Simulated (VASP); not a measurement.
# As (Pm-3m) in VASP: further runs, part 2 of 2

VASP 6.6.1. Earlier steps stand in the parts before.

**3. Electric field gradients, PBE (volume scaled by 1.06)**

File INCAR:

```
PREC = Accurate
ENCUT = 520
EDIFF = 1E-8
ISMEAR = -1
SIGMA = 0.03
LREAL = False
LASPH = True
NELM = 100
ALGO = Normal
ISIF = 2
LWAVE = False
LCHARG = False
GGA = PE
LEFG = True
NBANDS = 8
```

File KPOINTS:

```
Automatic mesh
0
Gamma
  13 13 13
```

File POSCAR:

```
As
1.0
    2.7828308689      0.0000000000      0.0000000000
    0.0000000000      2.7828308689      0.0000000000
    0.0000000000      0.0000000000      2.7828308689
As
1
Direct
    0.0000000000      0.0000000000      0.0000000000
```

Potentials or basis: VASP PAW PBE potentials, release 64 (As).

Command:

```sh
$ cat potpaw_PBE.64/As/POTCAR > POTCAR
$ mpirun -np 1 vasp_std > vasp.out
```

OUTCAR:

```text
PREC = Accurate
   ENCUT = 520
   EDIFF = 1E-8
   ISMEAR = -1
   LREAL = False
   LASPH = True
   NELM = 100
   ISIF = 2
   GGA = PE

 ion  position               nearest neighbor table
   1  0.000  0.000  0.000-

  LATTYP: Found a simple cubic cell.
 ALAT       =     2.7828308689

  Lattice vectors:

 A1 = (   2.7828308689,   0.0000000000,   0.0000000000)
 A2 = (   0.0000000000,   2.7828308689,   0.0000000000)
 A3 = (   0.0000000000,   0.0000000000,   2.7828308689)

Analysis of symmetry for initial positions (statically):
=====================================================================
 Subroutine PRICEL returns:
 Original cell was already a primitive cell.

 Routine SETGRP: Setting up the symmetry group for a
 simple cubic supercell.

 Subroutine GETGRP returns: Found 48 space group operations
 (whereof 48 operations were pure point group operations)
 out of a pool of 48 trial point group operations.

The static configuration has the point symmetry O_h .

Analysis of symmetry for dynamics (positions and initial velocities):
=====================================================================
 Subroutine PRICEL returns:
 Original cell was already a primitive cell.

 Routine SETGRP: Setting up the symmetry group for a
 simple cubic supercell.

 Subroutine GETGRP returns: Found 48 space group operations
 (whereof 48 operations were pure point group operations)
 out of a pool of 48 trial point group operations.

The dynamic configuration has the point symmetry O_h .

 Subroutine INISYM returns: Found 48 space group operations
 (whereof 48 operations are pure point group operations),
 and found     1 'primitive' translations

----------------------------------------------------------------------------------------

                                     Primitive cell

  volume of cell :      21.5507

  direct lattice vectors                    reciprocal lattice vectors
     2.782830869  0.000000000  0.000000000     0.359346309  0.000000000  0.000000000
     0.000000000  2.782830869  0.000000000     0.000000000  0.359346309  0.000000000
     0.000000000  0.000000000  2.782830869     0.000000000  0.000000000  0.359346309

  length of vectors
     2.782830869  2.782830869  2.782830869     0.359346309  0.359346309  0.359346309

  position of ions in fractional coordinates (direct lattice)
     0.000000000  0.000000000  0.000000000

  ion indices of the primitive-cell ions
   primitive index   ion index
                 1           1

----------------------------------------------------------------------------------------

 KPOINTS: Automatic mesh

Automatic generation of k-mesh.
 Grid dimensions read from file:
 generate k-points for:   13   13   13

 Generating k-lattice:

[... 64 lines left out ...]
   NSW    =      0    number of steps for IOM
   IBRION =     -1    ionic relax: 0-MD 1-quasi-New 2-CG
   NFREE  =      0    steps in history (QN), initial steepest desc. (CG)
   ISIF   =      2    stress and relaxation
   ISYM   =      2    0-nonsym 1-usesym 2-fastsym
   POTIM  = 0.5000    time-step for ionic-motion
   TEBEG  =    0.0;   TEEND  =   0.0 temperature during run
   PSTRESS=    0.0 pullay stress
   NELECT =       5.0000    total number of electrons
   NUPDOWN=      -1.0000    fix difference up-down
   EMIN   =  10.00;   EMAX   =-10.00  energy-range for DOS
   EFERMI =   0.00;   METHOD = LEGACY
   ISMEAR =    -1;   SIGMA  =   0.03  broadening in eV -4-tet -1-fermi 0-gaus
   EFERMI_NEDOS =   21; number of points for ismear=-14 and -15
   IALGO  =     38    algorithm
   IMIX   =      4    mixing-type and parameters
     AMIX     =   0.40;   BMIX     =  1.00
     AMIX_MAG =   1.60;   BMIX_MAG =  1.00
  volume/ion in A,a.u.               =      21.55       145.43
  Fermi-wavevector in a.u.,A,eV,Ry     =   1.005954  1.900977 13.768320  1.011943
  Thomas-Fermi vector in A             =   2.138666
   LORBIT       =      0    0 simple, 1 ext, 2 COOP (PROOUT), +10 PAW based schemes
   GGA     = PE    functional components
   LHFCALC =     F    Hartree Fock is set to
   AEXX    =    0.0000 exact exchange contribution
   IVDW    =     0    specifies the selected vdW correction
   LEPSILON=     F    determine dielectric tensor
   LRPA    =     F    only Hartree local field effects (RPA)
 non-spin polarized calculation
  energy-cutoff  :      520.00
  volume of cell :       21.55
 maximum number of plane-waves:       591
 NGX is ok and might be reduce to    24
   NGX = 11   NGY = 11   NGZ = 11

 number of electron       4.9999999 magnetization

 Free energy of the ion-electron system (eV)
  ---------------------------------------------------
  ext. energy  EPLUGINS =         0.00000000
  ---------------------------------------------------
  free energy    TOTEN  =        -4.55873768 eV

  energy without entropy =       -4.55748075  energy(sigma->0) =       -4.55810922

 E-fermi :   5.0664     XC(G=0): -10.0607

 val. band max:        5.0437432693   @ k =   0.3077   0.2308   0.1538
 cond. band min:       5.0961496010   @ k =   0.3846   0.3077   0.3077
 fundamental gap:      0.0524063317
 Fermi energy:         5.0664470628

 k-point     1 :       0.0000    0.0000    0.0000
  band No.  band energies     occupation
      1      -9.2539      2.00000
      2       8.8058      0.00000
      3       8.8058      0.00000
      4       8.8058      0.00000
      5      13.4030      0.00000
      6      13.4030      0.00000
      7      14.7960      0.00000
      8      28.8067      0.00000
[... 243 lines left out ...]
 k-point    24 :       0.3846    0.3077    0.0000
  band No.  band energies     occupation
      1      -5.5673      2.00000
      2       1.1865      2.00000
      3       3.3640      2.00000
      4      11.1946      0.00000
      5      11.6122      0.00000
      6      17.9181      0.00000
      7      21.4486      0.00000
      8      22.6703      0.00000

 [... further k-points ...]

------------------------ aborting loop because EDIFF is reached ----------------------------------------

  FORCE on cell =-STRESS in cart. coord.  units (eV):
  Direction    XX          YY          ZZ          XY          YZ          ZX
  --------------------------------------------------------------------------------------
  -------------------------------------------------------------------------------------
  Total       -0.5354001     -0.5354001     -0.5354001     -0.0000000     -0.0000000     -0.0000000
  in kB      -39.8041702    -39.8041702    -39.8041702     -0.0000000     -0.0000000     -0.0000000
  external PRESSURE =     -39.8041702 kB  Pullay stress =       0.0000000 kB

 VOLUME and BASIS-vectors are now :
 -----------------------------------------------------------------------------
  energy-cutoff  :      520.00
  volume of cell :       21.55
      direct lattice vectors                 reciprocal lattice vectors
     2.782830869  0.000000000  0.000000000     0.359346309  0.000000000  0.000000000
     0.000000000  2.782830869  0.000000000     0.000000000  0.359346309  0.000000000
     0.000000000  0.000000000  2.782830869     0.000000000  0.000000000  0.359346309

 POSITION                                       TOTAL-FORCE (eV/Angst)
 -----------------------------------------------------------------------------------
      0.00000      0.00000      0.00000         0.000000      0.000000      0.000000
 -----------------------------------------------------------------------------------
    total drift:                                0.000000      0.000000     -0.000000

  FREE ENERGIE OF THE ION-ELECTRON SYSTEM (eV)
  ---------------------------------------------------
  free  energy   TOTEN  =        -4.5587376849 eV

  energy  without entropy=       -4.5574807475  energy(sigma->0) =       -4.55810922

 Electric field gradients (V/A^2)
---------------------------------------------------------------------
 ion       V_xx      V_yy      V_zz      V_xy      V_xz      V_yz
---------------------------------------------------------------------
   1       0.000     0.000     0.000    -0.000     0.000     0.000
---------------------------------------------------------------------

 Electric field gradients after diagonalization (V/A^2)
 (convention: |V_zz| > |V_xx| > |V_yy|)
----------------------------------------------------------------------
 ion       V_xx      V_yy      V_zz     asymmetry (V_yy - V_xx)/ V_zz
----------------------------------------------------------------------
   1       0.000     0.000     0.000      -0.049
----------------------------------------------------------------------

           NMR quadrupolar parameters

 Cq : quadrupolar parameter    Cq=e*Q*V_zz/h
 eta: asymmetry parameters     (V_yy - V_xx)/ V_zz
 Q  : nuclear electric quadrupole moment in mb (millibarn)
----------------------------------------------------------------------
 ion       Cq(MHz)       eta       Q (mb)
----------------------------------------------------------------------
   1       0.000      -0.049       1.000
----------------------------------------------------------------------
```

OSZICAR:

```text
N       E                     dE             d eps       ncg     rms          rms(c)
DAV:   1     0.274534187792E+01    0.27453E+01   -0.20299E+03  1344   0.464E+02
DAV:   2    -0.444748549079E+01   -0.71928E+01   -0.69069E+01  1768   0.501E+01
DAV:   3    -0.455360680781E+01   -0.10612E+00   -0.10612E+00  1680   0.635E+00
DAV:   4    -0.455371390904E+01   -0.10710E-03   -0.10710E-03  1992   0.225E-01
DAV:   5    -0.455371396763E+01   -0.58592E-07   -0.58551E-07  1648   0.372E-03    0.178E+00
DAV:   6    -0.455656504135E+01   -0.28511E-02   -0.10646E-03  1680   0.214E-01    0.105E+00
DAV:   7    -0.455868865874E+01   -0.21236E-02   -0.26148E-03  1480   0.329E-01    0.760E-02
DAV:   8    -0.455873505465E+01   -0.46396E-04   -0.78990E-05  1752   0.615E-02    0.447E-03
DAV:   9    -0.455873720866E+01   -0.21540E-05   -0.16225E-06  1848   0.877E-03    0.280E-03
DAV:  10    -0.455873762439E+01   -0.41573E-06   -0.97023E-07  1512   0.596E-03    0.287E-04
DAV:  11    -0.455873764780E+01   -0.23408E-07   -0.52107E-09  1808   0.444E-04    0.147E-04
DAV:  12    -0.455873768123E+01   -0.33430E-07   -0.12138E-09  1032   0.233E-04    0.720E-05
DAV:  13    -0.455873768485E+01   -0.36258E-08   -0.41229E-11   768   0.453E-05
   1 F= -.45587377E+01 E0= -.45581092E+01  d E =-.125694E-02
```

stdout:

```text
POSCAR found type information on POSCAR As
 POSCAR found :  1 types and       1 ions
 scaLAPACK will be used
 LDA part: xc-table for (Slater+PW92), standard interpolation
 POSCAR, INCAR and KPOINTS ok, starting setup
 FFT: planning ... GRIDC
 FFT: planning ... GRID_SOFT
 FFT: planning ... GRID
 WAVECAR not read
 entering main loop
ion   1
```

Wall time 12 s (1 thread of AMD EPYC 7R43 (Zen 3), shared host); peak memory 0.11 GiB.

Results:

| Quantity | Value |
| --- | --- |
| Free energy | -4.5587 eV |
| Pressure | -4.0 GPa |

Levels at points of the mesh, in eV from the Fermi level:
```tsv
k point	band 1	band 2	band 3	band 4	band 5	band 6	band 7
(0.00, 0.00, 0.00)	-14.32	3.74	3.74	3.74	8.34	8.34	9.73
```

Caveat: without QUAD_EFG the Cq values of the log hold for a quadrupole moment of 1 mb, not for the nuclei.
